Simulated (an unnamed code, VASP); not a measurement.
# CsCl in VASP and in the unnamed code

File INCAR:

```
SYSTEM = CsCl
  ALGO = Normal
  EDIFF = 1E-6
  ENCUT = 500
  GGA = PE
  GGA_COMPAT = .False.
  ISIF = 2
  ISMEAR = 0
  ISYM = 0
  LASPH = .True.
  LCHARG = .False.
  LREAL = .False.
  LWAVE = .False.
  NBANDS = 15
  NELM = 120
  PREC = Accurate
  SIGMA = 0.1
```

Contents of KPOINTS:

```
k-points
0
Gamma
  4 4 4
  0 0 0
```

The input POSCAR:

```
CsCl
1.0
    0.0000000000      3.4579576674      3.4579576674
    3.4579576674      0.0000000000      3.4579576674
    3.4579576674      3.4579576674      0.0000000000
Cs Cl
1 1
Direct
    0.0000000000      0.0000000000      0.0000000000
    0.5000000000      0.5000000000      0.5000000000
```

Input for the unnamed code:

```yaml
crystal:
  lattice:
    - [0.0, 3.4579576674, 3.4579576674]
    - [3.4579576674, 0.0, 3.4579576674]
    - [3.4579576674, 3.4579576674, 0.0]
  atoms:
    - { symbol: Cs, position: [0.0, 0.0, 0.0] }
    - { symbol: Cl, position: [0.5, 0.5, 0.5] }
  symmetry: { detect: false }
basis:
  ecutwfc: 420
kpoints:
  mp_grid: { grid: [4, 4, 4] }
hamiltonian:
  xc: pbe
scf:
  occupations: { method: gaussian, width: 0.1 }
output:
  forces: true
  stress: true
  eigenvalues: true
```

Alike in both runs: task single point; functional PBE; k mesh 4 × 4 × 4; occupations gaussian, width 0.1 eV; no spin polarisation.

```csv
,VASP,unnamed code
version,VASP 6.6.1,unnamed code
potentials or method,"VASP PAW PBE potentials, release 64 (Cs_sv, Cl), cutoff 500 eV","scalar-relativistic, plane waves, PAW"
valence electrons in the cell,16,16
```

|  | VASP | unnamed code | unnamed code less VASP |
| --- | --- | --- | --- |
| gap on the k mesh at the Fermi level (eV) | 5.01 | 5.02 | +0.006 |
| least direct gap on the mesh (eV) | 5.06 | 5.07 | +0.014 |
| pressure (GPa) | 1.0 | 1.0 | -0.01 |

With one functional, cell and mesh, what is left measures potentials, basis and numerics.

Spin-orbit coupling is off throughout.

How long it took:

|  | VASP | unnamed code |
| --- | --- | --- |
| wall time | not given | 7 s |
| run on | 1 core | 1 thread |
| processor | Intel Xeon 6975P-C (Granite Rapids) | not recorded |
| launch command | `mpirun -np 1 vasp_std > vasp.out` | `dft run input.yaml --threads 1 --pin off --max-ram 1331MiB --backend cpu --events-out ev --progress --plain --runs-dir out` |

Each time is that of a single run on a shared host, so it is rough. A run may also have computed things that aren't shown. The unnamed code was a development build.
